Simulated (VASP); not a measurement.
Input of a VASP 6.6.1 run:

File INCAR:

```
SYSTEM = BaS
ALGO = Normal
EDIFF = 1E-7
EDIFFG = -0.005
ENCUT = 500
GGA = PE
GGA_COMPAT = .False.
IBRION = 2
ISIF = 3
ISMEAR = 0
LASPH = .True.
LCHARG = .False.
LREAL = .False.
LWAVE = .False.
NELM = 120
NELMIN = 4
NSW = 100
PREC = Accurate
SIGMA = 0.02
```

The input KPOINTS:

```
k-points
0
Gamma
  8 8 8
  0 0 0
```

The input POSCAR:

```
BaS
1.0
    0.0000000000      3.2256756180      3.2256756180
    3.2256756180      0.0000000000      3.2256756180
    3.2256756180      3.2256756180      0.0000000000
Ba S
1 1
Direct
    0.0000000000      0.0000000000      0.0000000000
    0.5000000000      0.5000000000      0.5000000000
```

Potentials or basis: VASP PAW PBE potentials, release 64 (Ba_sv, S).

The run is started by

```sh
$ cat potpaw_PBE.64/Ba_sv/POTCAR potpaw_PBE.64/S/POTCAR > POTCAR
$ mpirun -np 1 vasp_std > vasp.out
```

Q: Estimate the space group after relaxing (to 0.1 Å).

A: Fm-3m (No. 225).

Q: What does it give for the relaxed volume?

A: 33.64 Å³/atom.

Final structure:
```
Ba S
1.0
     0.00000    3.22799    3.22799
     3.22799    0.00000    3.22799
     3.22799    3.22799    0.00000
Ba S
1 1
Direct
  0.00000 0.00000 0.00000
  0.50000 0.50000 0.50000
```

Cost: the PBE cell relaxation behind this (2 atoms in its input) needed 37 s of wall time on one MPI rank of Intel Xeon Platinum 8488C (Sapphire Rapids). The host was shared with other jobs.
